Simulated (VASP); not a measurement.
# CsBr (Pm-3m) in VASP: further runs

CsBr is run at these levels: PBEsol; tasks: vibrations by perturbation theory.

Program: VASP 6.6.1. These are calculated values, not measurements. Logs are shortened: lines on timing, memory, paths and dates and some standing lists are left out, and cuts for length are marked.

## 1. The cell of the first run

Symmetry: Pm-3m, No. 221, cubic system. The conventional cell has a = 3.628 Å, b = 3.628 Å, c = 3.628 Å, α = 90.00°, β = 90.00°, γ = 90.00°. Cs (site symmetry m-3m) has 8 Br at 3.14 Å and 6 Cs at 3.63 Å within 4.1 Å. Br (site symmetry m-3m) has 8 Cs at 3.14 Å and 6 Br at 3.63 Å within 4.1 Å.

## 2. Vibrations by perturbation theory, PBEsol

Input file INCAR:

```
SYSTEM = CsBr
ALGO = Normal
EDIFF = 1E-8
ENCUT = 500
GGA = PS
GGA_COMPAT = .False.
IBRION = 8
ISIF = 2
ISMEAR = 0
LASPH = .True.
LCHARG = .False.
LEPSILON = .True.
LREAL = .False.
LWAVE = .False.
NELM = 120
NSW = 1
PREC = Accurate
SIGMA = 0.01
```

Input file KPOINTS:

```
k-points
0
Gamma
  6 6 6
  0 0 0
```

Input file POSCAR:

```
CsBr
1.0
    3.6283756840      0.0000000000      0.0000000000
    0.0000000000      3.6283756840      0.0000000000
    0.0000000000      0.0000000000      3.6283756840
Cs Br
1 1
Direct
    0.0000000000      0.0000000000      0.0000000000
    0.5000000000      0.5000000000      0.5000000000
```

Potentials or basis: VASP PAW PBE potentials, release 64 (Cs_sv, Br).

Started as:

```sh
> cat potpaw_PBE.64/Cs_sv/POTCAR potpaw_PBE.64/Br/POTCAR > POTCAR
> mpirun -np 1 vasp_std > vasp.out
```

OUTCAR:

```text
SYSTEM = CsBr
   EDIFF = 1E-8
   ENCUT = 500
   GGA = PS
   IBRION = 8
   ISIF = 2
   ISMEAR = 0
   LASPH = .True.
   LEPSILON = .True.
   LREAL = .False.
   NELM = 120
   NSW = 1
   PREC = Accurate

 ion  position               nearest neighbor table
   1  0.000  0.000  0.000-
   2  0.500  0.500  0.500-

  LATTYP: Found a simple cubic cell.
 ALAT       =     3.6283756840

  Lattice vectors:

 A1 = (   3.6283756840,   0.0000000000,   0.0000000000)
 A2 = (   0.0000000000,   3.6283756840,   0.0000000000)
 A3 = (   0.0000000000,   0.0000000000,   3.6283756840)

Analysis of symmetry for initial positions (statically):
=====================================================================
 Subroutine PRICEL returns:
 Original cell was already a primitive cell.

 Routine SETGRP: Setting up the symmetry group for a
 simple cubic supercell.

 Subroutine GETGRP returns: Found 48 space group operations
 (whereof 48 operations were pure point group operations)
 out of a pool of 48 trial point group operations.

The static configuration has the point symmetry O_h .

Analysis of symmetry for dynamics (positions and initial velocities):
=====================================================================
 Subroutine PRICEL returns:
 Original cell was already a primitive cell.

 Routine SETGRP: Setting up the symmetry group for a
 simple cubic supercell.

 Subroutine GETGRP returns: Found 48 space group operations
 (whereof 48 operations were pure point group operations)
 out of a pool of 48 trial point group operations.

The dynamic configuration has the point symmetry O_h .

 Subroutine INISYM returns: Found 48 space group operations
 (whereof 48 operations are pure point group operations),
 and found     1 'primitive' translations

----------------------------------------------------------------------------------------

                                     Primitive cell

  volume of cell :      47.7680

  direct lattice vectors                    reciprocal lattice vectors
     3.628375684  0.000000000  0.000000000     0.275605419  0.000000000  0.000000000
     0.000000000  3.628375684  0.000000000     0.000000000  0.275605419  0.000000000
     0.000000000  0.000000000  3.628375684     0.000000000  0.000000000  0.275605419

  length of vectors
     3.628375684  3.628375684  3.628375684     0.275605419  0.275605419  0.275605419

  position of ions in fractional coordinates (direct lattice)
     0.000000000  0.000000000  0.000000000
     0.500000000  0.500000000  0.500000000

  ion indices of the primitive-cell ions
   primitive index   ion index
                 1           1
                 2           2

----------------------------------------------------------------------------------------

 KPOINTS: k-points

Automatic generation of k-mesh.
 Grid dimensions read from file:
 generate k-points for:    6    6    6

 Generating k-lattice:

  Cartesian coordinates                     Fractional coordinates (reciprocal lattice)
     0.045934236  0.000000000  0.000000000     0.166666667  0.000000000  0.000000000
     0.000000000  0.045934236  0.000000000     0.000000000  0.166666667  0.000000000
     0.000000000  0.000000000  0.045934236     0.000000000  0.000000000  0.166666667

  Length of vectors
     0.045934236  0.045934236  0.045934236

  Shift w.r.t. Gamma in fractional coordinates (k-lattice)
     0.000000000  0.000000000  0.000000000

 Subroutine IBZKPT returns following result:
 ===========================================

 Found     20 irreducible k-points:

[... 397 lines left out ...]

 VOLUME and BASIS-vectors are now :
 -----------------------------------------------------------------------------
  energy-cutoff  :      500.00
  volume of cell :       47.77
      direct lattice vectors                 reciprocal lattice vectors
     3.628375684  0.000000000  0.000000000     0.275605419  0.000000000  0.000000000
     0.000000000  3.628375684  0.000000000     0.000000000  0.275605419  0.000000000
     0.000000000  0.000000000  3.628375684     0.000000000  0.000000000  0.275605419

 POSITION                                       TOTAL-FORCE (eV/Angst)
 -----------------------------------------------------------------------------------
      0.00000      0.00000      0.00000         0.000000      0.000000      0.000000
      1.81419      1.81419      1.81419         0.000000      0.000000      0.000000
 -----------------------------------------------------------------------------------
    total drift:                                0.000000      0.000000      0.000000

  FREE ENERGIE OF THE ION-ELECTRON SYSTEM (eV)
  ---------------------------------------------------
  free  energy   TOTEN  =        -4.9093623747 eV

  energy  without entropy=       -4.9093623747  energy(sigma->0) =       -4.90936237

 HEAD OF MICROSCOPIC STATIC DIELECTRIC TENSOR (INDEPENDENT PARTICLE, excluding Hartree and local field effects)
 ------------------------------------------------------
           5.175496     0.000000     0.000000
           0.000000     5.175496     0.000000
           0.000000     0.000000     5.175496
 ------------------------------------------------------

 Free energy of the ion-electron system (eV)
  ---------------------------------------------------
  ---------------------------------------------------
  free energy    TOTEN  =        -0.53859318 eV

  energy without entropy =       -0.53859318

------------------------ aborting loop because EDIFF is reached ----------------------------------------

--------------------------------------- Ionic step        2  -------------------------------------------

------------------------ aborting loop because EDIFF is reached ----------------------------------------

--------------------------------------- Ionic step        3  -------------------------------------------

------------------------ aborting loop because EDIFF is reached ----------------------------------------

 PIEZOELECTRIC TENSOR FIELD DIRECTION 3  (e Angst)
 -----------------------------------------------------------------------------
    -0.00022  0.00000 -0.00000           (  0.00001  0.00000  0.00000)
     0.00000 -0.00022  0.00000           (  0.00000  0.00001  0.00000)
    -0.00000  0.00000 -0.00489           (  0.00000  0.00000  0.00003)

 PIEZOELECTRIC TENSOR FIELD DIRECTION 3  (C/m^2)
 -----------------------------------------------------------------------------
    -0.00007  0.00000 -0.00000
     0.00000 -0.00007  0.00000
    -0.00000  0.00000 -0.00164

--------------------------------------- Ionic step        4  -------------------------------------------

------------------------ aborting loop because EDIFF is reached ----------------------------------------

[... ionic steps 5 to 6 ...]

--------------------------------------- Ionic step        7  -------------------------------------------

 Free energy of the ion-electron system (eV)
  ---------------------------------------------------
  ---------------------------------------------------
  free energy    TOTEN  =        -0.14153259 eV

  energy without entropy =       -0.14153259

------------------------ aborting loop because EDIFF is reached ----------------------------------------

 INTERNAL STRAIN TENSOR  FOR ION    2  DIRECTION 1   (eV/Angst):
 -----------------------------------------------------------------------------
     0.02569  0.00000  0.00000
    -0.00000  0.00269 -0.00000
     0.00000 -0.00000  0.00269

 MACROSCOPIC STATIC DIELECTRIC TENSOR (including local field effects in DFT)
 ------------------------------------------------------
           4.771948     0.000000    -0.000000
           0.000000     4.771948    -0.000000
           0.000000     0.000000     4.771948
 ------------------------------------------------------

 PIEZOELECTRIC TENSOR (including local field effects)  for field in x, y, z        (e  Angst)
          XX          YY          ZZ          XY          YZ          ZX
  --------------------------------------------------------------------------------
  x     0.00000     0.00000     0.00000     0.00000     0.00000     0.00000
  y     0.00000     0.00000     0.00000     0.00000     0.00000     0.00000
  z     0.00000     0.00000     0.00000     0.00000     0.00000     0.00000

 PIEZOELECTRIC TENSOR (including local field effects)  for field in x, y, z        (C/m^2)
          XX          YY          ZZ          XY          YZ          ZX
  --------------------------------------------------------------------------------
  x     0.00000     0.00000     0.00000     0.00000     0.00000     0.00000
  y     0.00000     0.00000     0.00000     0.00000     0.00000     0.00000
  z     0.00000     0.00000     0.00000     0.00000     0.00000     0.00000

 BORN EFFECTIVE CHARGES (including local field effects) (in |e|, cummulative output)
 ---------------------------------------------------------------------------------
 ion    1
    1     1.43890    -0.00000    -0.00000
    2    -0.00000     1.43890     0.00000
    3     0.00000    -0.00000     1.43890
 ion    2
    1    -1.43890     0.00000     0.00000
    2     0.00000    -1.43890    -0.00000
    3     0.00000     0.00000    -1.43890

 INTERNAL STRAIN TENSOR FOR ION    2 for displacements in x,y,z  (eV/Angst):
          X           Y           Z          XY          YZ          ZX
  --------------------------------------------------------------------------------
  x     0.00000     0.00000     0.00000     0.00000     0.00000     0.00000
  y     0.00000     0.00000     0.00000     0.00000     0.00000     0.00000
  z     0.00000     0.00000     0.00000     0.00000     0.00000     0.00000

 SECOND DERIVATIVES (NOT SYMMETRIZED)
 ------------------------------------
               1X          1Y          1Z          2X          2Y          2Z
  1X    -6.404843    0.000000   -0.000000    6.404843   -0.000000    0.000000
  1Y     0.000000   -6.404843   -0.000000   -0.000000    6.404843    0.000000
  1Z     0.000000    0.000000   -6.404843   -0.000000   -0.000000    6.404843
  2X     6.406992    0.000000   -0.000000   -6.406992   -0.000000    0.000000
  2Y     0.000000    6.406992   -0.000000   -0.000000   -6.406992    0.000000
  2Z     0.000000    0.000000    6.406992   -0.000000   -0.000000   -6.406992

 Eigenvectors and eigenvalues of the dynamical matrix
 ----------------------------------------------------

   1 f  =    5.601362 THz    35.194394 2PiTHz  186.841318 cm-1    23.165361 meV
             X         Y         Z           dx          dy          dz
      0.000000  0.000000  0.000000    -0.612701   -0.000000   -0.000000
      1.814188  1.814188  1.814188     0.790314   -0.000000    0.000000
[... 21 lines left out ...]
   6 f/i=    0.000455 THz     0.002859 2PiTHz    0.015178 cm-1     0.001882 meV
             X         Y         Z           dx          dy          dz
      0.000000  0.000000  0.000000     0.405858    0.523659    0.430880
      1.814188  1.814188  1.814188     0.314647    0.405973    0.334045

--------------------------------------------------------------------------------------------------------

 MACROSCOPIC STATIC DIELECTRIC TENSOR IONIC CONTRIBUTION
 ------------------------------------------------------
           1.224358     0.000000    -0.000000
           0.000000     1.224358     0.000000
          -0.000000     0.000000     1.224358
 ------------------------------------------------------

 ELASTIC MODULI CONTR FROM IONIC RELAXATION (kBar)
 Direction    XX          YY          ZZ          XY          YZ          ZX
 --------------------------------------------------------------------------------
 XX           0.0000      0.0000      0.0000      0.0000      0.0000      0.0000
 YY           0.0000      0.0000      0.0000      0.0000      0.0000      0.0000
 ZZ           0.0000      0.0000      0.0000      0.0000      0.0000      0.0000
 XY           0.0000      0.0000      0.0000      0.0000      0.0000      0.0000
 YZ           0.0000      0.0000      0.0000      0.0000      0.0000      0.0000
 ZX           0.0000      0.0000      0.0000      0.0000      0.0000      0.0000
 --------------------------------------------------------------------------------

 PIEZOELECTRIC TENSOR IONIC CONTR  for field in x, y, z        (C/m^2)
          XX          YY          ZZ          XY          YZ          ZX
  --------------------------------------------------------------------------------
  x     0.00000     0.00000     0.00000     0.00000     0.00000     0.00000
  y     0.00000     0.00000     0.00000     0.00000     0.00000     0.00000
  z     0.00000     0.00000     0.00000     0.00000     0.00000     0.00000
```

Wall time 5.2 min (1 thread of AMD EPYC 7R13, shared host); peak memory 0.19 GiB.

Results:

```
Electronic dielectric tensor (diagonal)                 : 4.77
Born charges (mean of the diagonal)                     : Cs +1.44; Br -1.44 e
Highest phonon frequency at Γ, LO-TO splitting left out : 187 cm⁻¹
```

Phonon frequencies in cm⁻¹ (negative: imaginary):
```tsv
q point	frequencies
(0.000, 0.000, 0.000)	0 0 0 187 187 187
```

Electronic dielectric tensor:
```
4.77 0.00 0.00
0.00 4.77 0.00
0.00 0.00 4.77
```

Born effective charge tensors (e):
atom 1, Cs
```
1.44 0.00 0.00
0.00 1.44 0.00
0.00 0.00 1.44
```
atom 2, Br
```
-1.44  0.00  0.00
 0.00 -1.44  0.00
 0.00  0.00 -1.44
```

Caveat: the cell stands under pressure or tension, which shifts response properties; the PAW data sets were made with another functional, which shifts forces and pressure a little; spin-orbit coupling is left out, which moves the levels of the heavy elements.

## 3. Vibrations by perturbation theory, PBEsol

This run uses another cell than the first one, of 41.24 Å³/atom.

Input file INCAR:

```
SYSTEM = CsBr
PREC = Accurate
ENCUT = 500
EDIFF = 1E-8
ISMEAR = 0
SIGMA = 0.01
LREAL = .False.
LASPH = .True.
NELM = 120
ALGO = Normal
ISIF = 2
LWAVE = .False.
LCHARG = .False.
GGA = PS
IBRION = 8
NSW = 1
LEPSILON = .True.
GGA_COMPAT = .False.
```

Input file KPOINTS:

```
Automatic mesh
0
Gamma
  6 6 6
  0 0 0
```

Input file POSCAR:

```
CsBr
1.0
    4.3529235825      0.0000000000      0.0000000000
    0.0000000000      4.3529235825      0.0000000000
    0.0000000000      0.0000000000      4.3529235825
Cs Br
1 1
Direct
    0.0000000000      0.0000000000      0.0000000000
    0.5000000000      0.5000000000      0.5000000000
```

Potentials or basis: VASP PAW PBE potentials, release 64 (Cs_sv, Br).

Started as:

```sh
> cat potpaw_PBE.64/Cs_sv/POTCAR potpaw_PBE.64/Br/POTCAR > POTCAR
> mpirun -np 1 vasp_std > vasp.out
```

OUTCAR:

```text
SYSTEM = CsBr
   PREC = Accurate
   ENCUT = 500
   EDIFF = 1E-8
   ISMEAR = 0
   LREAL = .False.
   LASPH = .True.
   NELM = 120
   ISIF = 2
   GGA = PS
   IBRION = 8
   NSW = 1
   LEPSILON = .True.

 ion  position               nearest neighbor table
   1  0.000  0.000  0.000-
   2  0.500  0.500  0.500-

  LATTYP: Found a simple cubic cell.
 ALAT       =     4.3529235825
[... 621 lines left out ...]
      0.000000  0.000000  0.000000     0.614478   -0.013238   -0.000314
      2.176462  2.176462  2.176462    -0.788640    0.016990    0.000403
[... 21 lines left out ...]
   6 f/i=    0.003760 THz     0.023623 2PiTHz    0.125408 cm-1     0.015549 meV
             X         Y         Z           dx          dy          dz
      0.000000  0.000000  0.000000    -0.171771    0.753692   -0.157115
      2.176462  2.176462  2.176462    -0.133837    0.587248   -0.122418

--------------------------------------------------------------------------------------------------------

 MACROSCOPIC STATIC DIELECTRIC TENSOR IONIC CONTRIBUTION
 ------------------------------------------------------
           7.297475     0.000000     0.000000
           0.000000     7.297475     0.000000
           0.000000     0.000000     7.297475
 ------------------------------------------------------

 ELASTIC MODULI CONTR FROM IONIC RELAXATION (kBar)
 Direction    XX          YY          ZZ          XY          YZ          ZX
 --------------------------------------------------------------------------------
 XX           0.0000      0.0000      0.0000      0.0000      0.0000      0.0000
 YY           0.0000      0.0000      0.0000      0.0000      0.0000      0.0000
 ZZ           0.0000      0.0000      0.0000      0.0000      0.0000      0.0000
 XY           0.0000      0.0000      0.0000      0.0000      0.0000      0.0000
 YZ           0.0000      0.0000      0.0000      0.0000      0.0000      0.0000
 ZX           0.0000      0.0000      0.0000      0.0000      0.0000      0.0000
 --------------------------------------------------------------------------------

 PIEZOELECTRIC TENSOR IONIC CONTR  for field in x, y, z        (C/m^2)
          XX          YY          ZZ          XY          YZ          ZX
  --------------------------------------------------------------------------------
  x     0.00000     0.00000     0.00000     0.00000     0.00000     0.00000
  y     0.00000     0.00000     0.00000     0.00000     0.00000     0.00000
  z     0.00000     0.00000     0.00000     0.00000     0.00000     0.00000
```

OSZICAR:

```text
N       E                     dE             d eps       ncg     rms          rms(c)
DAV:   1     0.939627930100E+02    0.93963E+02   -0.64964E+03   480   0.109E+03
DAV:   2     0.373949405883E+00   -0.93589E+02   -0.88570E+02   728   0.177E+02
DAV:   3    -0.651192955211E+01   -0.68859E+01   -0.68617E+01   592   0.557E+01
DAV:   4    -0.658618350923E+01   -0.74254E-01   -0.74175E-01   556   0.674E+00
[... 164 lines left out ...]
RMM:   9    -0.145859612854E+00   -0.37803E-06    0.37834E-09  1615   0.203E-04    0.356E-05
RMM:  10    -0.145859313645E+00    0.29921E-06    0.14985E-08  1756   0.501E-05    0.132E-05
RMM:  11    -0.145859381985E+00   -0.68340E-07   -0.11618E-08  1776   0.128E-05    0.411E-06
RMM:  12    -0.145859399487E+00   -0.17502E-07   -0.31159E-08  1531   0.607E-06    0.973E-07
RMM:  13    -0.145859398847E+00    0.64054E-09    0.13122E-09  1258   0.351E-06    0.247E-07
 Linear response finished
```

stdout:

```text
POSCAR found type information on POSCAR CsBr
 POSCAR found :  2 types and       2 ions
 scaLAPACK will be used
 -----------------------------------------------------------------------------
|                                                                             |
|                                                                             |
|     You enforced a specific xc type in the INCAR file but a different       |
[... 39 lines left out ...]
 force on displaced ion       1 direction 1 :  -0.526   0.000  -0.000
 Born effective charge ion    1 direction 1 :   1.319   0.000   0.000
 Linear response progress:
 first order change of Fermi-energy  -0.10133E-03
 force on displaced ion       2 direction 1 :  -0.521   0.000  -0.000
 Born effective charge ion    2 direction 1 :  -1.320   0.000   0.000
 Born effective charges drift removed
 Linear response finished
```

Run time: 7.5 min. Hardware: 1 thread of AMD EPYC 7R13, shared host; peak memory 0.25 GiB.

What came out:

| Property | Result |
| --- | --- |
| Electronic dielectric tensor (diagonal) | 3.03 |
| Born charges (mean of the diagonal) | Cs +1.32; Br -1.32 e |
| Highest phonon frequency at Γ, LO-TO splitting left out | 53 cm⁻¹ |

Phonon frequencies in cm⁻¹ (negative: imaginary):
```csv
q point,frequencies
"(0.000, 0.000, 0.000)",0 0 0 53 53 53
```

Electronic dielectric tensor:
```
3.03 0.00 0.00
0.00 3.03 0.00
0.00 0.00 3.03
```

Born effective charge tensors (e):
atom 1, Cs
```
1.32 0.00 0.00
0.00 1.32 0.00
0.00 0.00 1.32
```
atom 2, Br
```
-1.32  0.00  0.00
 0.00 -1.32  0.00
 0.00  0.00 -1.32
```

Caveat: the PAW data sets were made with another functional, which shifts forces and pressure a little; spin-orbit coupling is left out, which moves the levels of the heavy elements.
